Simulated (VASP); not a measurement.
Here is a VASP 6.6.1 calculation.

File INCAR:

```
ALGO = Normal
DIPOL = 0.5 0.5 0.344
EDIFF = 1E-6
ENCUT = 520
GGA = PE
IDIPOL = 3
ISIF = 2
ISMEAR = 0
ISPIN = 2
LASPH = True
LCHARG = False
LDIPOL = True
LORBIT = 11
LREAL = False
LWAVE = False
MAGMOM = 0 0 0 0 0 0 2
NBANDS = 27
NELM = 150
PREC = Accurate
SIGMA = 0.05
```

File KPOINTS:

```
k-points
0
Gamma
  9 9 1
```

POSCAR

```
Mg3CO3
1.0
    3.0085896345      0.0000000000      0.0000000000
   -1.5042948172      2.6055150530      0.0000000000
    0.0000000000      0.0000000000     23.0789991983
O Mg C
3 3 1
Direct
    0.3333333333      0.6666666667      0.1733177408
    0.0000000000      0.0000000000      0.2797566348
    0.6666666667      0.3333333333      0.3878522578
    0.6666666667      0.3333333333      0.2265371878
    0.3333333333      0.6666666667      0.3281901435
    0.0000000000      0.0000000000      0.4367173425
    0.6666666667     -0.6666666667      0.5766714182
```

Potentials or basis: VASP PAW PBE potentials, release 64 (O, Mg, C).

Run with:

```sh
$ cat potpaw_PBE.64/O/POTCAR potpaw_PBE.64/Mg/POTCAR potpaw_PBE.64/C/POTCAR > POTCAR
$ mpirun -np 1 vasp_std > vasp.out
```

**Question.** What does it give for the largest force?

**Answer.** 3.019 eV/Å.

**Question.** What does it give for the net moment?

**Answer.** 0.77 μB per cell.

**Question.** Predict the site moments.

**Answer.** O -0.00, -0.02 (each value once); Mg +0.00, -0.01 (each value once); C +0.43 μB.

Forces on the atoms (eV/Å):
```
O    0.000  0.000  1.596
O    0.000  0.000  1.532
O    0.000  0.000  0.255
Mg   0.000  0.000 -3.019
Mg   0.000  0.000 -0.145
Mg   0.000  0.000  0.719
C    0.000  0.000 -0.938
```

Caveat: a moment this small can come from the mesh or the smearing.

Run time: the PBE single point behind this (7 atoms in its input) took 28 min of wall time on one MPI rank of virtual AMD Turin. The host was shared with other jobs, which can slow a run.
